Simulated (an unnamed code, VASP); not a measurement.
Two plane-wave programs on Cu

Contents of INCAR:

```
SYSTEM = Cu
ALGO = Fast
EDIFF = 1E-6
ENCUT = 520
GGA = PS
ISIF = 2
ISMEAR = 0
LASPH = .True.
LCHARG = .False.
LREAL = .False.
LWAVE = .False.
NBANDS = 18
NELM = 100
PREC = Accurate
SIGMA = 0.1
```

KPOINTS

```
k-points
0
Gamma
  18 18 20
  0 0 0
```

The input POSCAR:

```
Cu
1.0
    2.8901834593      0.0000000000      0.0000000000
    0.0000000000      2.8901834593      0.0000000000
    0.0000000000      0.0000000000      2.7472145421
Cu
2
Direct
    0.0000000000      0.0000000000      0.0000000000
    0.5000000000      0.5000000000      0.5000000000
```

Input for the unnamed code:

```yaml
crystal:
  lattice:
    - [2.8901834593, 0.0, 0.0]
    - [0.0, 2.8901834593, 0.0]
    - [0.0, 0.0, 2.7472145421]
  atoms:
    - { symbol: Cu, position: [0.0, 0.0, 0.0] }
    - { symbol: Cu, position: [0.5, 0.5, 0.5] }
basis:
  ecutwfc: 420
kpoints:
  mp_grid: { grid: [18, 18, 20] }
hamiltonian:
  xc: pbesol
scf:
  occupations: { method: gaussian, width: 0.1 }
output:
  forces: true
  stress: true
  eigenvalues: true
  write_density: true
  write_potential: true
  elf: true
  volumetric_format: npy
```

Change from the starting cell: strain along c alone, the other axes held, atoms relaxed: +1.0 %.

Alike in both runs: task single point; functional PBEsol; k mesh 18 × 18 × 20; occupations gaussian, width 0.1 eV; no spin polarisation.

|  | VASP | unnamed code |
| --- | --- | --- |
| version | VASP 6.6.1 | unnamed code |
| potentials or method | VASP PAW PBE potentials, release 64 (Cu) | scalar-relativistic, plane waves, PAW |
| plane-wave cutoff (eV) | 520 | 420 |
| valence electrons in the cell | 22 | 38 |

|  | VASP | unnamed code | unnamed code less VASP |
| --- | --- | --- | --- |
| gap on the k mesh at the Fermi level (eV) | none | none | - |
| pressure (GPa) | -0.1 | -1.6 | -1.48 |
| traceless stress, the component that is largest in VASP (GPa) | -0.24 | -0.25 | -0.015 |

VASP's potentials were made for PBE, not for PBEsol. A gap of «none» marks a metal or a gap that the smearing closes. With one functional, cell and mesh, what is left measures potentials, basis and numerics. VASP's potentials hold 22 valence electrons a cell and the unnamed code's 38, so a difference there can come from the potentials and not from the codes.

How long it took:

|  | unnamed code | VASP |
| --- | --- | --- |
| wall time | 19 s | not given |
| run on | 1 thread | 1 core |
| processor | Arm Neoverse V1 | AMD EPYC 9R14 (Zen 4) |
| launch command | `dft run input.yaml --threads 1 --pin off --max-ram 2560MiB --backend cpu --events-out ev --progress --plain --runs-dir out` | `mpirun -np 1 vasp_std > vasp.out` |

Each time is that of a single run on a shared host, so it is rough. A time includes anything else that the run computed. The unnamed code was a development build.
